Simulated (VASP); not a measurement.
# Cs5I2 (P6/mmm) in VASP: further runs

The runs below take Cs5I2 through single point, with PBE.

Everything below comes from runs of VASP 6.6.1. Logs are shortened: lines on timing, memory, paths and dates and some standing lists are left out, and cuts for length are marked.

## (1) The cell of the first run

It takes space group P6/mmm (No. 191, hexagonal). The conventional cell has a = 6.067 Å, b = 6.067 Å, c = 11.438 Å, α = 90.00°, β = 90.00°, γ = 120.00°. Cs (site symmetry 3m) has 4 Cs at 3.45 to 3.50 Å and 1 I at 3.99 Å within 4.5 Å. Cs (site symmetry 6/mmm) has 6 I at 3.50 Å within 4.6 Å. I (site symmetry -6m2) has 3 I at 3.50 Å and 5 Cs at 3.50 to 3.99 Å within 4.6 Å.

The cell was generated, and may not be a known phase.

## (2) Single point, PBE

Contents of INCAR:

```
SYSTEM = Cs5I2
PREC = Accurate ; ENCUT = 520
EDIFF = 1E-6 ; ISMEAR = 0
SIGMA = 0.1 ; LREAL = .False.
LASPH = .True. ; NELM = 80
ALGO = Normal ; ISIF = 2
LWAVE = .False. ; LCHARG = .True.
GGA = PE ; LELF = .True.
LVHAR = .True. ; NBANDS = 38
```

Contents of KPOINTS:

```
Automatic mesh
0
Gamma
  3 3 2
  0 0 0
```

Contents of POSCAR:

```
Cs5I2
1.0
    6.0674221200      0.0000000000      0.0000000000
   -3.0337110600      5.2545416900      0.0000000000
    0.0000000000      0.0000000000     11.4383157700
Cs I
5 2
Direct
    0.3333333300      0.6666666700      0.3491878400
    0.3333333300      0.6666666700      0.6508121600
    0.6666666700      0.3333333300      0.6508121600
    0.6666666700      0.3333333300      0.3491878400
    0.0000000000      0.0000000000      0.0000000000
    0.3333333300      0.6666666700      0.0000000000
    0.6666666700      0.3333333300      0.0000000000
```

Potentials or basis: VASP PAW PBE potentials, release 64 (Cs_sv, I).

The run is started by

```bash
> cat potpaw_PBE.64/Cs_sv/POTCAR potpaw_PBE.64/I/POTCAR > POTCAR
> mpirun -np 1 vasp_std > vasp.out
```

OUTCAR:

```text
SYSTEM = Cs5I2
   PREC = Accurate
   ENCUT = 520
   EDIFF = 1E-6
   ISMEAR = 0
   LREAL = .False.
   LASPH = .True.
   NELM = 80
   ISIF = 2
   GGA = PE

 ion  position               nearest neighbor table
   1  0.333  0.667  0.349-
   2  0.333  0.667  0.651-
   3  0.667  0.333  0.651-
   4  0.667  0.333  0.349-
   5  0.000  0.000  0.000-
   6  0.333  0.667  0.000-   7 3.50   7 3.50   7 3.50
   7  0.667  0.333  0.000-   6 3.50   6 3.50   6 3.50

  LATTYP: Found a hexagonal cell.
 ALAT       =     6.0674221200
 C/A-ratio  =     1.8852019101

  Lattice vectors:

 A1 = (   6.0674221200,   0.0000000000,   0.0000000000)
 A2 = (  -3.0337110600,   5.2545416900,   0.0000000000)
 A3 = (   0.0000000000,   0.0000000000,  11.4383157700)

Analysis of symmetry for initial positions (statically):
=====================================================================
 Subroutine PRICEL returns:
 Original cell was already a primitive cell.

 Routine SETGRP: Setting up the symmetry group for a
 hexagonal supercell.

 Subroutine GETGRP returns: Found 24 space group operations
 (whereof 24 operations were pure point group operations)
 out of a pool of 24 trial point group operations.

The static configuration has the point symmetry D_6h.

Analysis of symmetry for dynamics (positions and initial velocities):
=====================================================================
 Subroutine PRICEL returns:
 Original cell was already a primitive cell.

 Routine SETGRP: Setting up the symmetry group for a
 hexagonal supercell.

 Subroutine GETGRP returns: Found 24 space group operations
 (whereof 24 operations were pure point group operations)
 out of a pool of 24 trial point group operations.

The dynamic configuration has the point symmetry D_6h.

 Subroutine INISYM returns: Found 24 space group operations
 (whereof 24 operations are pure point group operations),
 and found     1 'primitive' translations

----------------------------------------------------------------------------------------

                                     Primitive cell

  volume of cell :     364.6709

  direct lattice vectors                    reciprocal lattice vectors
     6.067422120  0.000000000  0.000000000     0.164814641  0.095155778  0.000000000
    -3.033711060  5.254541690  0.000000000     0.000000000  0.190311555  0.000000000
     0.000000000  0.000000000 11.438315770     0.000000000  0.000000000  0.087425458

  length of vectors
     6.067422120  6.067422119 11.438315770     0.190311555  0.190311555  0.087425458

  position of ions in fractional coordinates (direct lattice)
     0.333333330  0.666666670  0.349187840
     0.333333330  0.666666670  0.650812160
     0.666666670  0.333333330  0.650812160
     0.666666670  0.333333330  0.349187840
     0.000000000  0.000000000  0.000000000
     0.333333330  0.666666670  0.000000000
     0.666666670  0.333333330  0.000000000

  ion indices of the primitive-cell ions
   primitive index   ion index
                 1           1
                 2           2
                 3           3
                 4           4
                 5           5
                 6           6
                 7           7

----------------------------------------------------------------------------------------

 KPOINTS: Automatic mesh

Automatic generation of k-mesh.
 Grid dimensions read from file:
 generate k-points for:    3    3    2

 Generating k-lattice:

  Cartesian coordinates                     Fractional coordinates (reciprocal lattice)
     0.054938214  0.031718593  0.000000000     0.333333333  0.000000000  0.000000000
     0.000000000  0.063437185  0.000000000     0.000000000  0.333333333  0.000000000
     0.000000000  0.000000000  0.043712729     0.000000000  0.000000000  0.500000000

  Length of vectors
     0.063437185  0.063437185  0.043712729

  Shift w.r.t. Gamma in fractional coordinates (k-lattice)
     0.000000000  0.000000000  0.000000000

 Subroutine IBZKPT returns following result:
 ===========================================

 Found      6 irreducible k-points:

 Following reciprocal coordinates:
            Coordinates               Weight
  0.000000  0.000000  0.000000      1.000000
  0.333333  0.000000  0.000000      6.000000
  0.333333  0.333333  0.000000      2.000000
  0.000000  0.000000  0.500000      1.000000
  0.333333  0.000000  0.500000      6.000000
  0.333333  0.333333  0.500000      2.000000
   k-points           NKPTS =      6   k-points in BZ     NKDIM =      6   number of bands    NBANDS=     38
   number of dos      NEDOS =    301   number of ions     NIONS =      7
   total plane-waves  NPLWV = 207360
   dimension x,y,z NGX =    48 NGY =   48 NGZ =   90
   dimension x,y,z NGXF=    96 NGYF=   96 NGZF=  180
   ions per type =               5   2
   NGX,Y,Z   is equivalent  to a cutoff of  13.15, 13.15, 13.08 a.u.
   NGXF,Y,Z  is equivalent  to a cutoff of  26.30, 26.30, 26.16 a.u.
 SYSTEM =  Cs5I2
   PREC   = accura    normal or accurate (medium, high low for compatibility)
   ISTART =      0    job   : 0-new  1-cont  2-samecut
   ICHARG =      2    charge: 1-file 2-atom 10-const
   ISPIN  =      1    spin polarized calculation?
   LNONCOLLINEAR =      F non collinear calculations
   LSORBIT =      F    spin-orbit coupling
   LASPH  =      T    aspherical Exc in radial PAW
   ENCUT  =  520.0 eV  38.22 Ry    6.18 a.u.  11.28 11.28 21.27*2*pi/ulx,y,z
   NELM   =     80;   NELMIN=  2; NELMDL= -5     # of ELM steps
   EDIFF  = 0.1E-05   stopping-criterion for ELM
   LREAL  =      F    real-space projection
   EDIFFG = 0.1E-04   stopping-criterion for IOM
   NSW    =      0    number of steps for IOM
   IBRION =     -1    ionic relax: 0-MD 1-quasi-New 2-CG
   NFREE  =      0    steps in history (QN), initial steepest desc. (CG)
   ISIF   =      2    stress and relaxation
   ISYM   =      2    0-nonsym 1-usesym 2-fastsym
   POTIM  = 0.5000    time-step for ionic-motion
   TEBEG  =    0.0;   TEEND  =   0.0 temperature during run
   PSTRESS=    0.0 pullay stress
   NELECT =      59.0000    total number of electrons
   NUPDOWN=      -1.0000    fix difference up-down
   EMIN   =  10.00;   EMAX   =-10.00  energy-range for DOS
   EFERMI =   0.00;   METHOD = LEGACY
   ISMEAR =     0;   SIGMA  =   0.10  broadening in eV -4-tet -1-fermi 0-gaus
   EFERMI_NEDOS =   21; number of points for ismear=-14 and -15
   IALGO  =     38    algorithm
   IMIX   =      4    mixing-type and parameters
     AMIX     =   0.40;   BMIX     =  1.00
     AMIX_MAG =   1.60;   BMIX_MAG =  1.00
  volume/ion in A,a.u.               =      52.10       351.56
  Fermi-wavevector in a.u.,A,eV,Ry     =   0.892055  1.685740 10.827009  0.795763
  Thomas-Fermi vector in A             =   2.013955
   LORBIT       =      0    0 simple, 1 ext, 2 COOP (PROOUT), +10 PAW based schemes
   GGA     = PE    functional components
   LHFCALC =     F    Hartree Fock is set to
   AEXX    =    0.0000 exact exchange contribution
   IVDW    =     0    specifies the selected vdW correction
   LEPSILON=     F    determine dielectric tensor
   LRPA    =     F    only Hartree local field effects (RPA)
 non-spin polarized calculation
 Gauss-broadening in eV      SIGMA  =   0.10
  energy-cutoff  :      520.00
  volume of cell :      364.67
 maximum number of plane-waves:      9846
 NGX is ok and might be reduce to    48

 number of electron      59.0000009 magnetization

 Free energy of the ion-electron system (eV)
  ---------------------------------------------------
  ext. energy  EPLUGINS =         0.00000000
  ---------------------------------------------------
  free energy    TOTEN  =        -7.72755699 eV

  energy without entropy =       -7.69776110  energy(sigma->0) =       -7.71265904

 E-fermi :   3.0410     XC(G=0):  -7.5188

 val. band max:        3.0355557711   @ k =   0.3333   0.0000   0.5000
 cond. band min:       3.0819181828   @ k =   0.0000   0.0000   0.0000
 fundamental gap:      0.0463624116
 Fermi energy:         3.0410459019

 k-point     1 :       0.0000    0.0000    0.0000
  band No.  band energies     occupation
      1     -21.7135      2.00000
      2     -21.5076      2.00000
      3     -21.1981      2.00000
      4     -21.0024      2.00000
      5     -18.5379      2.00000
      6      -9.8042      2.00000
[... 30 lines left out ...]
     37       5.3350      0.00000
     38       5.3350      0.00000

 k-point     2 :       0.3333    0.0000    0.0000
  band No.  band energies     occupation
      1     -21.6110      2.00000
      2     -21.4069      2.00000
      3     -21.3139      2.00000
      4     -21.1158      2.00000
      5     -18.5321      2.00000
      6      -9.7140      2.00000
[... 30 lines left out ...]
     37       4.7615      0.00000
     38       4.8037      0.00000

 k-point     3 :       0.3333    0.3333    0.0000
  band No.  band energies     occupation
      1     -21.4658      2.00000
      2     -21.4658      2.00000
      3     -21.2645      2.00000
      4     -21.2645      2.00000
      5     -18.5292      2.00000
      6      -9.4199      2.00000
[... 30 lines left out ...]
     37       5.0814      0.00000
     38       5.0814      0.00000

 k-point     4 :       0.0000    0.0000    0.5000
  band No.  band energies     occupation
      1     -21.7135      2.00000
      2     -21.5076      2.00000
      3     -21.1981      2.00000
      4     -21.0024      2.00000
      5     -18.5379      2.00000
      6      -9.7755      2.00000
[... 30 lines left out ...]
     37       5.5519      0.00000
     38       5.5520      0.00000

 k-point     5 :       0.3333    0.0000    0.5000
  band No.  band energies     occupation
      1     -21.6110      2.00000
      2     -21.4070      2.00000
      3     -21.3139      2.00000
      4     -21.1158      2.00000
      5     -18.5321      2.00000
      6      -9.6887      2.00000
[... 30 lines left out ...]
     37       5.0187      0.00000
     38       5.5058      0.00000

 k-point     6 :       0.3333    0.3333    0.5000
  band No.  band energies     occupation
      1     -21.4657      2.00000
      2     -21.4657      2.00000
      3     -21.2645      2.00000
      4     -21.2645      2.00000
      5     -18.5292      2.00000
      6      -9.3893      2.00000
[... 30 lines left out ...]
     37       5.3236      0.00000
     38       5.3236      0.00000

------------------------ aborting loop because EDIFF is reached ----------------------------------------

  FORCE on cell =-STRESS in cart. coord.  units (eV):
  Direction    XX          YY          ZZ          XY          YZ          ZX
  --------------------------------------------------------------------------------------
  -------------------------------------------------------------------------------------
  Total       15.4801135     15.4801135     -0.2790727      0.0000000      0.0000000      0.0000000
  in kB       68.0116934     68.0116933     -1.2261025      0.0000000      0.0000000      0.0000000
  external PRESSURE =      44.9324281 kB  Pullay stress =       0.0000000 kB

 VOLUME and BASIS-vectors are now :
 -----------------------------------------------------------------------------
  energy-cutoff  :      520.00
  volume of cell :      364.67
      direct lattice vectors                 reciprocal lattice vectors
     6.067422120  0.000000000  0.000000000     0.164814641  0.095155778  0.000000000
    -3.033711060  5.254541690  0.000000000     0.000000000  0.190311555  0.000000000
     0.000000000  0.000000000 11.438315770     0.000000000  0.000000000  0.087425458

 POSITION                                       TOTAL-FORCE (eV/Angst)
 -----------------------------------------------------------------------------------
     -0.00000      3.50303      3.99412         0.000000      0.000000     -0.989270
     -0.00000      3.50303      7.44419         0.000000      0.000000      0.989270
      3.03371      1.75151      7.44419        -0.000000      0.000000      0.989270
      3.03371      1.75151      3.99412        -0.000000      0.000000     -0.989270
      0.00000      0.00000      0.00000        -0.000000      0.000000      0.000000
     -0.00000      3.50303      0.00000        -0.000000     -0.000000      0.000000
      3.03371      1.75151      0.00000         0.000000      0.000000      0.000000
 -----------------------------------------------------------------------------------
    total drift:                               -0.000000      0.000000     -0.000000

  FREE ENERGIE OF THE ION-ELECTRON SYSTEM (eV)
  ---------------------------------------------------
  free  energy   TOTEN  =        -7.7275569912 eV

  energy  without entropy=       -7.6977610966  energy(sigma->0) =       -7.71265904
```

Run time: 58 s. Hardware: 1 thread of AMD EPYC 9R45 (Zen 5), shared host; peak memory 0.45 GiB.

Results:

* Free energy: -7.7276 eV
* Pressure: 4.5 GPa
* Largest force: 0.989 eV/Å
* Band gap on the k mesh: zero (an odd number of electrons rules out a gap without spin polarisation)

Forces on the atoms (eV/Å):
```
Cs   0.000  0.000 -0.989
Cs   0.000  0.000  0.989
Cs   0.000  0.000  0.989
Cs   0.000  0.000 -0.989
Cs   0.000  0.000  0.000
I    0.000  0.000  0.000
I    0.000  0.000  0.000
```

Stress tensor (GPa, compression positive):
```
 6.80  0.00  0.00
 0.00  6.80  0.00
 0.00  0.00 -0.12
```

Levels at points of the mesh, in eV from the Fermi level:
```tsv
k point	band 27	band 28	band 29	band 30	band 31	band 32	band 33	band 34
(0.00, 0.00, 0.00)	-1.43	-0.54	-0.54	0.04	0.46	0.46	1.12	1.50
(0.00, 0.00, 0.50)	-1.23	-0.54	-0.54	-0.26	0.37	0.37	1.49	1.49
```

Caveat: the k points lie up to 0.40 Å⁻¹ apart, too coarse for converged energies and pressures of a metal; spin-orbit coupling is left out, which moves the levels of the heavy elements.

## (3) Single point, PBE

This run uses another cell than the first one, of 98.50 Å³/atom.

Contents of INCAR:

```
SYSTEM = Cs5I2
ALGO = Normal
EDIFF = 1E-6
ENCUT = 520
GGA = PE
ISIF = 2
ISMEAR = 0
LASPH = .TRUE.
LCHARG = .TRUE.
LELF = .TRUE.
LREAL = .FALSE.
LVHAR = .TRUE.
LWAVE = .FALSE.
NBANDS = 38
NELM = 60
PREC = Accurate
SIGMA = 0.1
```

Contents of KPOINTS:

```
k-points
0
G
  3 3 2
  0 0 0
```

Contents of POSCAR:

```
Cs5I2
1.0
    7.9807363620      0.0000000000      0.0000000000
   -3.9903681810      6.9115204304      0.0000000000
    0.0000000000      0.0000000000     12.4999637493
Cs I
5 2
Direct
    0.3333333333      0.6666666667      0.2890985068
    0.3333333333      0.6666666667      0.7109014932
    0.6666666667      0.3333333333      0.7109014932
    0.6666666667      0.3333333333      0.2890985068
    0.0000000000      0.0000000000      0.0000000000
    0.3333333333      0.6666666667      0.0000000000
    0.6666666667      0.3333333333      0.0000000000
```

Potentials or basis: VASP PAW PBE potentials, release 64 (Cs_sv, I).

The run is started by

```bash
> cat potpaw_PBE.64/Cs_sv/POTCAR potpaw_PBE.64/I/POTCAR > POTCAR
> mpirun -np 1 vasp_std > vasp.out
```

Run time: 93 s. Hardware: 1 thread of AMD EPYC 9R45 (Zen 5), shared host; peak memory 0.7 GiB.

It converged, with:

```
Free energy            : -11.7235 eV
Pressure               : 0.0 GPa
Largest force          : 0.022 eV/Å
Band gap on the k mesh : zero (an odd number of electrons rules out a gap without spin polarisation)
```

Forces on the atoms (eV/Å):
```
Cs   0.000  0.000  0.022
Cs   0.000  0.000 -0.022
Cs   0.000  0.000 -0.022
Cs   0.000  0.000  0.022
Cs   0.000  0.000  0.000
I    0.000  0.000  0.000
I    0.000  0.000  0.000
```

Levels at points of the mesh, in eV from the Fermi level:
```csv
k point,band 28,band 29,band 30,band 31,band 32,band 33
"(0.00, 0.00, 0.00)",-2.71,-1.22,-0.31,0.49,1.30,1.30
"(0.00, 0.00, 0.50)",-2.71,-0.99,-0.67,0.94,1.18,1.18
```

Caveat: spin-orbit coupling is left out, which moves the levels of the heavy elements.

The gap in the log of VASP goes by the Fermi energy; the results here count the filled bands.